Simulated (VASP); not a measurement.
# Nb (Im-3m) in VASP: further runs

The runs below take Nb through single point, relaxation of cell and atoms, with PBE.

All numbers are computed with VASP 6.6.1; they aren't measurements. Logs are shortened: lines on timing, memory, paths and dates and some standing lists are left out, and cuts for length are marked.

## 1. The cell of the first run

It takes space group Im-3m (No. 229, cubic). The conventional cell has a = 3.310 Å, b = 3.310 Å, c = 3.310 Å, α = 90.00°, β = 90.00°, γ = 90.00°. Within 3.8 Å of Nb (site symmetry m-3m) lie 14 Nb at 2.87 to 3.31 Å.

## 2. Single point, PBE

Contents of INCAR:

```
PREC = Accurate
ENCUT = 500
EDIFF = 1E-6
ISMEAR = -1
SIGMA = 0.1
LREAL = F
LASPH = T
NELM = 120
ALGO = Normal
ISIF = 2
LWAVE = F
LCHARG = T
GGA = PE
LELF = T
LVHAR = T
NBANDS = 12
GGA_COMPAT = F
```

Contents of KPOINTS:

```
Automatic mesh
0
Gamma
  13 13 13
```

Contents of POSCAR:

```
Nb
1.0
   -1.6547679122      1.6547679122      1.6547679122
    1.6547679122     -1.6547679122      1.6547679122
    1.6547679122      1.6547679122     -1.6547679122
Nb
1
Direct
    0.0000000000      0.0000000000      0.0000000000
```

Potentials or basis: VASP PAW PBE potentials, release 64 (Nb_sv).

Command:

```sh
$ cat potpaw_PBE.64/Nb_sv/POTCAR > POTCAR
$ mpirun -np 1 vasp_std > vasp.out
```

OUTCAR:

```text
PREC = Accurate
   ENCUT = 500
   EDIFF = 1E-6
   ISMEAR = -1
   LREAL = F
   LASPH = T
   NELM = 120
   ISIF = 2
   GGA = PE

 ion  position               nearest neighbor table
   1  0.000  0.000  0.000-

  LATTYP: Found a body centered cubic cell.
 ALAT       =     3.3095358244

  Lattice vectors:

 A1 = (  -1.6547679122,   1.6547679122,   1.6547679122)
 A2 = (   1.6547679122,  -1.6547679122,   1.6547679122)
 A3 = (   1.6547679122,   1.6547679122,  -1.6547679122)

Analysis of symmetry for initial positions (statically):
=====================================================================
 Subroutine PRICEL returns:
 Original cell was already a primitive cell.

 Routine SETGRP: Setting up the symmetry group for a
 body centered cubic supercell.

 Subroutine GETGRP returns: Found 48 space group operations
 (whereof 48 operations were pure point group operations)
 out of a pool of 48 trial point group operations.

The static configuration has the point symmetry O_h .

Analysis of symmetry for dynamics (positions and initial velocities):
=====================================================================
 Subroutine PRICEL returns:
 Original cell was already a primitive cell.

 Routine SETGRP: Setting up the symmetry group for a
 body centered cubic supercell.

 Subroutine GETGRP returns: Found 48 space group operations
 (whereof 48 operations were pure point group operations)
 out of a pool of 48 trial point group operations.

The dynamic configuration has the point symmetry O_h .

 Subroutine INISYM returns: Found 48 space group operations
 (whereof 48 operations are pure point group operations),
 and found     1 'primitive' translations

----------------------------------------------------------------------------------------

                                     Primitive cell

  volume of cell :      18.1247

  direct lattice vectors                    reciprocal lattice vectors
    -1.654767912  1.654767912  1.654767912     0.000000000  0.302157176  0.302157176
     1.654767912 -1.654767912  1.654767912     0.302157176  0.000000000  0.302157176
     1.654767912  1.654767912 -1.654767912     0.302157176  0.302157176  0.000000000

  length of vectors
     2.866142099  2.866142099  2.866142099     0.427314777  0.427314777  0.427314777

  position of ions in fractional coordinates (direct lattice)
     0.000000000  0.000000000  0.000000000

  ion indices of the primitive-cell ions
   primitive index   ion index
                 1           1

----------------------------------------------------------------------------------------

 KPOINTS: Automatic mesh

Automatic generation of k-mesh.
 Grid dimensions read from file:
 generate k-points for:   13   13   13

 Generating k-lattice:

  Cartesian coordinates                     Fractional coordinates (reciprocal lattice)
     0.000000000  0.023242860  0.023242860     0.076923077  0.000000000  0.000000000
     0.023242860  0.000000000  0.023242860     0.000000000  0.076923077  0.000000000
     0.023242860  0.023242860  0.000000000     0.000000000  0.000000000  0.076923077

  Length of vectors
     0.032870367  0.032870367  0.032870367

  Shift w.r.t. Gamma in fractional coordinates (k-lattice)
     0.000000000  0.000000000  0.000000000

 Subroutine IBZKPT returns following result:
 ===========================================

 Found     84 irreducible k-points:

 Following reciprocal coordinates:
            Coordinates               Weight
  0.000000  0.000000  0.000000      1.000000
  0.076923  0.000000  0.000000     12.000000
  0.153846  0.000000  0.000000     12.000000
  0.230769  0.000000  0.000000     12.000000
  0.307692  0.000000  0.000000     12.000000
  0.384615  0.000000  0.000000     12.000000
[... 16 lines left out ...]
  0.153846  0.076923  0.076923     24.000000
  0.230769  0.076923  0.076923     24.000000
 [... further k-points ...]
   k-points           NKPTS =     84   k-points in BZ     NKDIM =     84   number of bands    NBANDS=     12
   number of dos      NEDOS =    301   number of ions     NIONS =      1
   total plane-waves  NPLWV =  13824
   dimension x,y,z NGX =    24 NGY =   24 NGZ =   24
   dimension x,y,z NGXF=    48 NGYF=   48 NGZF=   48
   ions per type =               1
   NGX,Y,Z   is equivalent  to a cutoff of  13.92, 13.92, 13.92 a.u.
   NGXF,Y,Z  is equivalent  to a cutoff of  27.84, 27.84, 27.84 a.u.
 SYSTEM =  unknown system
   PREC   = accura    normal or accurate (medium, high low for compatibility)
   ISTART =      0    job   : 0-new  1-cont  2-samecut
   ICHARG =      2    charge: 1-file 2-atom 10-const
   ISPIN  =      1    spin polarized calculation?
   LNONCOLLINEAR =      F non collinear calculations
   LSORBIT =      F    spin-orbit coupling
   LASPH  =      T    aspherical Exc in radial PAW
   ENCUT  =  500.0 eV  36.75 Ry    6.06 a.u.   5.23  5.23  5.23*2*pi/ulx,y,z
   NELM   =    120;   NELMIN=  2; NELMDL= -5     # of ELM steps
   EDIFF  = 0.1E-05   stopping-criterion for ELM
   LREAL  =      F    real-space projection
   EDIFFG = 0.1E-04   stopping-criterion for IOM
   NSW    =      0    number of steps for IOM
   IBRION =     -1    ionic relax: 0-MD 1-quasi-New 2-CG
   NFREE  =      0    steps in history (QN), initial steepest desc. (CG)
   ISIF   =      2    stress and relaxation
   ISYM   =      2    0-nonsym 1-usesym 2-fastsym
   POTIM  = 0.5000    time-step for ionic-motion
   TEBEG  =    0.0;   TEEND  =   0.0 temperature during run
   PSTRESS=    0.0 pullay stress
   NELECT =      13.0000    total number of electrons
   NUPDOWN=      -1.0000    fix difference up-down
   EMIN   =  10.00;   EMAX   =-10.00  energy-range for DOS
   EFERMI =   0.00;   METHOD = LEGACY
   ISMEAR =    -1;   SIGMA  =   0.10  broadening in eV -4-tet -1-fermi 0-gaus
   EFERMI_NEDOS =   21; number of points for ismear=-14 and -15
   IALGO  =     38    algorithm
   IMIX   =      4    mixing-type and parameters
     AMIX     =   0.40;   BMIX     =  1.00
     AMIX_MAG =   1.60;   BMIX_MAG =  1.00
  volume/ion in A,a.u.               =      18.12       122.31
  Fermi-wavevector in a.u.,A,eV,Ry     =   1.465432  2.769264 29.218369  2.147490
  Thomas-Fermi vector in A             =   2.581289
   LORBIT       =      0    0 simple, 1 ext, 2 COOP (PROOUT), +10 PAW based schemes
   GGA     = PE    functional components
   LHFCALC =     F    Hartree Fock is set to
   AEXX    =    0.0000 exact exchange contribution
   IVDW    =     0    specifies the selected vdW correction
   LEPSILON=     F    determine dielectric tensor
   LRPA    =     F    only Hartree local field effects (RPA)
 non-spin polarized calculation
  energy-cutoff  :      500.00
  volume of cell :       18.12
 maximum number of plane-waves:       478
 NGX is ok and might be reduce to    24

 number of electron      13.0000000 magnetization

 Free energy of the ion-electron system (eV)
  ---------------------------------------------------
  ext. energy  EPLUGINS =         0.00000000
  ---------------------------------------------------
  free energy    TOTEN  =       -10.24380551 eV

  energy without entropy =      -10.19785047  energy(sigma->0) =      -10.22082799

 E-fermi :  11.1203     XC(G=0): -12.4666

 val. band max:       11.1113034694   @ k =   0.3077   0.1538   0.1538
 cond. band min:      11.1217624327   @ k =   0.0769   0.0769   0.0000
 fundamental gap:      0.0104589633
 Fermi energy:        11.1203044571

 k-point     1 :       0.0000    0.0000    0.0000
  band No.  band energies     occupation
      1     -43.2742      2.00000
      2     -18.5856      2.00000
      3     -18.5856      2.00000
      4     -18.5856      2.00000
      5       5.1596      2.00000
      6      11.4657      0.06132
      7      11.4657      0.06132
      8      11.4657      0.06132
      9      14.3544      0.00000
     10      14.3544      0.00000
     11      25.2950      0.00000
     12      25.2950      0.00000

 k-point     2 :       0.0769    0.0000    0.0000
  band No.  band energies     occupation
      1     -43.2608      2.00000
      2     -18.6676      2.00000
      3     -18.6105      2.00000
      4     -18.5862      2.00000
      5       5.4013      2.00000
      6      11.3179      0.24346
      7      11.4277      0.08837
      8      11.6973      0.00622
      9      14.1356      0.00000
     10      14.3557      0.00000
     11      25.4887      0.00000
     12      25.7134      0.00000

 k-point     3 :       0.1538    0.0000    0.0000
  band No.  band energies     occupation
      1     -43.2234      2.00000
      2     -18.8909      2.00000
      3     -18.6791      2.00000
      4     -18.5881      2.00000
      5       6.0616      2.00000
      6      10.9371      1.72395
      7      11.2502      0.42853
      8      12.3748      0.00001
      9      13.8051      0.00000
     10      14.3801      0.00000
     11      25.8419      0.00000
     12      26.8992      0.00000
[... 286 lines left out ...]
 k-point    23 :       0.1538    0.0769    0.0769
  band No.  band energies     occupation
      1     -43.1533      2.00000
      2     -19.2947      2.00000
      3     -18.7463      2.00000
      4     -18.6524      2.00000
      5       7.3213      2.00000
      6      10.2873      1.99952
      7      10.4445      1.99768
      8      14.0139      0.00000
      9      14.3706      0.00000
     10      14.4172      0.00000
     11      26.2405      0.00000
     12      26.9907      0.00000

 k-point    24 :       0.2308    0.0769    0.0769
  band No.  band energies     occupation
      1     -43.1016      2.00000
      2     -19.5371      2.00000
      3     -18.8747      2.00000
      4     -18.6615      2.00000
      5       7.9550      2.00000
      6       9.8807      1.99999
      7      10.5757      1.99141
      8      14.1695      0.00000
      9      14.6847      0.00000
     10      15.8416      0.00000
     11      25.0736      0.00000
     12      25.7495      0.00000

 [... further k-points ...]

------------------------ aborting loop because EDIFF is reached ----------------------------------------

  FORCE on cell =-STRESS in cart. coord.  units (eV):
  Direction    XX          YY          ZZ          XY          YZ          ZX
  --------------------------------------------------------------------------------------
  -------------------------------------------------------------------------------------
  Total       -0.0444260     -0.0444260     -0.0444260      0.0000000      0.0000000     -0.0000000
  in kB       -3.9271411     -3.9271411     -3.9271411      0.0000000      0.0000000     -0.0000000
  external PRESSURE =      -3.9271411 kB  Pullay stress =       0.0000000 kB

 VOLUME and BASIS-vectors are now :
 -----------------------------------------------------------------------------
  energy-cutoff  :      500.00
  volume of cell :       18.12
      direct lattice vectors                 reciprocal lattice vectors
    -1.654767912  1.654767912  1.654767912     0.000000000  0.302157176  0.302157176
     1.654767912 -1.654767912  1.654767912     0.302157176  0.000000000  0.302157176
     1.654767912  1.654767912 -1.654767912     0.302157176  0.302157176  0.000000000

 POSITION                                       TOTAL-FORCE (eV/Angst)
 -----------------------------------------------------------------------------------
      0.00000      0.00000      0.00000         0.000000      0.000000      0.000000
 -----------------------------------------------------------------------------------
    total drift:                                0.000000      0.000000     -0.000000

  FREE ENERGIE OF THE ION-ELECTRON SYSTEM (eV)
  ---------------------------------------------------
  free  energy   TOTEN  =       -10.2438055068 eV

  energy  without entropy=      -10.1978504732  energy(sigma->0) =      -10.22082799
```

Wall time 16 s (1 thread of Intel Xeon 8481C, shared host); peak memory 0.14 GiB.

What came out:

| Quantity | Value |
| --- | --- |
| Free energy | -10.2438 eV |
| Pressure | -0.4 GPa |
| Band gap on the k mesh | zero (an odd number of electrons rules out a gap without spin polarisation) |

## 3. Relaxation of cell and atoms, PBE

This run uses another cell than the first one, of 17.98 Å³/atom.

Contents of INCAR:

```
PREC = Accurate ; ENCUT = 500
EDIFF = 1E-7 ; ISMEAR = -1
SIGMA = 0.1 ; LREAL = False
LASPH = True ; NELM = 120
ALGO = Normal ; ISIF = 3
LWAVE = False ; LCHARG = False
GGA = PE ; IBRION = 2
NSW = 80 ; EDIFFG = -0.01
GGA_COMPAT = False ; NELMIN = 4
```

KPOINTS is that of step 2.

Contents of POSCAR:

```
Nb
1.0
   -1.6502000000      1.6502000000      1.6502000000
    1.6502000000     -1.6502000000      1.6502000000
    1.6502000000      1.6502000000     -1.6502000000
Nb
1
Direct
    0.0000000000      0.0000000000      0.0000000000
```

Potentials or basis: VASP PAW PBE potentials, release 64 (Nb_sv).

Command:

```sh
$ cat potpaw_PBE.64/Nb_sv/POTCAR > POTCAR
$ mpirun -np 1 vasp_std > vasp.out
```

OUTCAR:

```text
PREC = Accurate
   ENCUT = 500
   EDIFF = 1E-7
   ISMEAR = -1
   LREAL = False
   LASPH = True
   NELM = 120
   ISIF = 3
   GGA = PE
   IBRION = 2
   NSW = 80
   EDIFFG = -0.01
   NELMIN = 4

 ion  position               nearest neighbor table
   1  0.000  0.000  0.000-

  LATTYP: Found a body centered cubic cell.
 ALAT       =     3.3004000000

  Lattice vectors:

 A1 = (  -1.6502000000,   1.6502000000,   1.6502000000)
 A2 = (   1.6502000000,  -1.6502000000,   1.6502000000)
 A3 = (   1.6502000000,   1.6502000000,  -1.6502000000)

Analysis of symmetry for initial positions (statically):
=====================================================================
 Subroutine PRICEL returns:
 Original cell was already a primitive cell.

 Routine SETGRP: Setting up the symmetry group for a
 body centered cubic supercell.

 Subroutine GETGRP returns: Found 48 space group operations
 (whereof 48 operations were pure point group operations)
 out of a pool of 48 trial point group operations.

The static configuration has the point symmetry O_h .

Analysis of symmetry for dynamics (positions and initial velocities):
=====================================================================
 Subroutine PRICEL returns:
 Original cell was already a primitive cell.

 Routine SETGRP: Setting up the symmetry group for a
 body centered cubic supercell.

 Subroutine GETGRP returns: Found 48 space group operations
 (whereof 48 operations were pure point group operations)
 out of a pool of 48 trial point group operations.

The dynamic configuration has the point symmetry O_h .

 Subroutine INISYM returns: Found 48 space group operations
 (whereof 48 operations are pure point group operations),
 and found     1 'primitive' translations

----------------------------------------------------------------------------------------

                                     Primitive cell

[... 128 lines left out ...]

 number of electron      13.0000000 magnetization

 Free energy of the ion-electron system (eV)
  ---------------------------------------------------
  ext. energy  EPLUGINS =         0.00000000
  ---------------------------------------------------
  free energy    TOTEN  =       -10.24335175 eV

  energy without entropy =      -10.19816685  energy(sigma->0) =      -10.22075930

------------------------ aborting loop because EDIFF is reached ----------------------------------------

  FORCE on cell =-STRESS in cart. coord.  units (eV):
  Direction    XX          YY          ZZ          XY          YZ          ZX
  --------------------------------------------------------------------------------------
  -------------------------------------------------------------------------------------
  Total        0.1138677      0.1138677      0.1138677     -0.0000000      0.0000000     -0.0000000
  in kB       10.1494248     10.1494248     10.1494248     -0.0000000      0.0000000     -0.0000000
  external PRESSURE =      10.1494248 kB  Pullay stress =       0.0000000 kB
[... 57 lines left out ...]
--------------------------------------- Ionic step        3  -------------------------------------------

 number of electron      13.0000000 magnetization

 Free energy of the ion-electron system (eV)
  ---------------------------------------------------
  ext. energy  EPLUGINS =         0.00000000
  ---------------------------------------------------
  free energy    TOTEN  =       -10.24368630 eV

  energy without entropy =      -10.19795248  energy(sigma->0) =      -10.22081939

 E-fermi :  11.1535     XC(G=0): -12.4788

 val. band max:       11.1529033842   @ k =   0.0769   0.0769   0.0000
 cond. band min:      11.1609935587   @ k =  -0.1538   0.1538   0.0769
 fundamental gap:      0.0080901745
 Fermi energy:        11.1534629496

 k-point     1 :       0.0000    0.0000    0.0000
  band No.  band energies     occupation
      1     -43.2381      2.00000
      2     -18.5445      2.00000
      3     -18.5445      2.00000
      4     -18.5445      2.00000
      5       5.1881      2.00000
      6      11.4980      0.06182
      7      11.4980      0.06182
      8      11.4980      0.06182
      9      14.3945      0.00000
     10      14.3945      0.00000
[... 287 lines left out ...]
 k-point    24 :       0.2308    0.0769    0.0769
  band No.  band energies     occupation
      1     -43.0638      2.00000
      2     -19.5031      2.00000
      3     -18.8357      2.00000
      4     -18.6211      2.00000
      5       7.9855      2.00000
      6       9.9083      1.99999
      7      10.6086      1.99143
      8      14.2097      0.00000
      9      14.7264      0.00000
     10      15.8885      0.00000

 [... further k-points ...]

------------------------ aborting loop because EDIFF is reached ----------------------------------------

  FORCE on cell =-STRESS in cart. coord.  units (eV):
  Direction    XX          YY          ZZ          XY          YZ          ZX
  --------------------------------------------------------------------------------------
  -------------------------------------------------------------------------------------
  Total        0.0005883      0.0005883      0.0005883      0.0000000      0.0000000     -0.0000000
  in kB        0.0521267      0.0521267      0.0521267      0.0000000      0.0000000     -0.0000000
  external PRESSURE =       0.0521267 kB  Pullay stress =       0.0000000 kB
[... 16 lines left out ...]
  FREE ENERGIE OF THE ION-ELECTRON SYSTEM (eV)
  ---------------------------------------------------
  free  energy   TOTEN  =       -10.2436863033 eV

  energy  without entropy=      -10.1979524820  energy(sigma->0) =      -10.22081939

 reached required accuracy - stopping structural energy minimisation
```

OSZICAR:

```text
N       E                     dE             d eps       ncg     rms          rms(c)
DAV:   1     0.113090765315E+03    0.11309E+03   -0.73741E+03  1680   0.125E+03
DAV:   2    -0.549148624979E+01   -0.11858E+03   -0.11589E+03  1842   0.444E+02
DAV:   3    -0.103756636427E+02   -0.48842E+01   -0.46739E+01  2536   0.744E+01
[... 26 lines left out ...]
DAV:   3    -0.102429982722E+02    0.15888E-02   -0.11740E-02  2594   0.122E+00    0.164E-01
DAV:   4    -0.102433612963E+02   -0.36302E-03   -0.39905E-04  2286   0.207E-01    0.884E-02
DAV:   5    -0.102436839041E+02   -0.32261E-03   -0.89779E-04  2798   0.211E-01    0.379E-02
DAV:   6    -0.102436854540E+02   -0.15499E-05   -0.21229E-05  1876   0.613E-02    0.958E-03
DAV:   7    -0.102436863538E+02   -0.89974E-06   -0.39338E-06  2680   0.209E-02    0.204E-03
DAV:   8    -0.102436863033E+02    0.50495E-07   -0.10922E-07  1216   0.405E-03
   3 F= -.10243686E+02 E0= -.10220819E+02  d E =-.334551E-03
```

CONTCAR:

```text
Nb
   1.00000000000000
    -1.6534626422927496    1.6534626422927496    1.6534626422927496
     1.6534626422927496   -1.6534626422927496    1.6534626422927496
     1.6534626422927496    1.6534626422927496   -1.6534626422927496
  Nb
     1
Direct
     0.0000000000000000    0.0000000000000000    0.0000000000000000

  0.00000000E+00  0.00000000E+00  0.00000000E+00
```

Run time: 36 s. Hardware: 1 thread of Intel Xeon (Emerald Rapids), shared host; peak memory 0.15 GiB.

Results:

```yaml
Free_energy: -10.2437 eV
Relaxed_volume: 18.08 Å³/atom
Relaxed_cell: a = 2.864 Å, b = 2.864 Å, c = 2.864 Å, α = 109.47°, β = 109.47°, γ = 109.47°
Space_group_after_relaxing_to_0.1_Å: Im-3m (No. 229)
Energy_gained_by_relaxing: 0.3 meV/atom
Ionic_steps: 3
Pressure_after_relaxing: 0.0 GPa
Band_gap_on_the_k_mesh: zero (an odd number of electrons rules out a gap without spin polarisation)
```

The path:
```csv
step,energy change (eV),largest force (eV/Å),pressure (GPa),volume (Å³)
1,0.0000,0.0000,1.01,17.98
2,0.0007,0.0000,-1.75,18.27
3,-0.0003,0.0000,0.01,18.08
```

Final structure:
```
Nb
1.0
    -1.65346    1.65346    1.65346
     1.65346   -1.65346    1.65346
     1.65346    1.65346   -1.65346
Nb
1
Direct
  0.00000 0.00000 0.00000
```

PBE usually gives volumes a little too large and moduli too small. Zero-point motion and thermal expansion aren't in these numbers.

[end of part 1 of 2]

The gap in the log of VASP goes by the Fermi energy; the results here count the filled bands.